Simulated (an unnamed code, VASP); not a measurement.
## SiO2: VASP beside the unnamed code

INCAR

```
SYSTEM = SiO2
  PREC = Accurate
  ENCUT = 520
  EDIFF = 1E-6
  ISMEAR = 0
  SIGMA = 0.05
  LREAL = .FALSE.
  LASPH = .TRUE.
  NELM = 60
  ALGO = Normal
  ISIF = 2
  LWAVE = .FALSE.
  LCHARG = .FALSE.
  NBANDS = 25
```

Contents of KPOINTS:

```
Automatic mesh
0
G
  6 6 10
  0 0 0
```

File POSCAR:

```
SiO2
1.0
    3.8278249871      0.0000000000      0.0000000000
    0.0000000000      3.8278249871      0.0000000000
    0.0000000000      0.0000000000      2.7345981708
Si O
2 4
Direct
    0.5000000000      0.5000000000      0.5000000000
    0.0000000000      0.0000000000      0.0000000000
    0.6944252994      0.6944252994      0.0000000000
    0.1944252994      0.8055747006      0.5000000000
    0.3055747006      0.3055747006      0.0000000000
    0.8055747006      0.1944252994      0.5000000000
```

Input for the unnamed code:

```yaml
crystal:
  lattice:
    - [3.8278249871, 0.0, 0.0]
    - [0.0, 3.8278249871, 0.0]
    - [0.0, 0.0, 2.7345981708]
  atoms:
    - { symbol: Si, position: [0.5, 0.5, 0.5] }
    - { symbol: Si, position: [0.0, 0.0, 0.0] }
    - { symbol: O, position: [0.6944252994, 0.6944252994, 0.0] }
    - { symbol: O, position: [0.1944252994, 0.8055747006, 0.5] }
    - { symbol: O, position: [0.3055747006, 0.3055747006, 0.0] }
    - { symbol: O, position: [0.8055747006, 0.1944252994, 0.5] }
basis:
  ecutwfc: 520.0
kpoints:
  mp_grid: { grid: [6, 6, 10] }
hamiltonian:
  xc: lda
  pseudopotentials: { kind: paw, paw: { folder: soft_1 } }
scf:
  occupations: { method: gaussian, width: 0.05 }
output:
  forces: true
  stress: true
  eigenvalues: true
```

Alike in both runs: task single point; functional LDA; k mesh 6 × 6 × 10; occupations gaussian, width 0.05 eV; no spin polarisation.

```csv
,VASP,unnamed code
version,VASP 6.6.1,unnamed code
potentials or method,"VASP PAW LDA potentials, release 64 (Si, O), cutoff 520 eV","scalar-relativistic, plane waves, PAW"
valence electrons in the cell,32,32
```

|  | VASP | unnamed code | unnamed code less VASP |
| --- | --- | --- | --- |
| gap on the k mesh at the Fermi level (eV) | 5.45 | 5.50 | +0.057 |
| least direct gap on the mesh (eV) | 5.45 | 5.50 | +0.057 |
| rms of the force components (eV/Å) | 0.376 | 0.383 | +0.0065 |

LDA's correlation is that of Perdew and Zunger in VASP and of Perdew and Wang (1992) in the unnamed code. Atom by atom the forces differ by 0.007 eV/Å (rms over components).

Run times:

|  | VASP | unnamed code |
| --- | --- | --- |
| wall time | not given | 4.1 s |
| run on | 1 core | 2 threads |
| processor | Intel Xeon Platinum 8375C (Ice Lake) | Arm Neoverse N1 |
| launch command | `mpirun -np 1 vasp_std > vasp.out` | `dft run input.yaml --threads 2 --pin off --max-ram 4096MiB --backend cpu --events-out ev --progress --plain --runs-dir out` |

Each time is that of a single run on a shared host, so it is rough. A time includes anything else that the run computed. The unnamed code was a development build. These times show the scale of the cost.
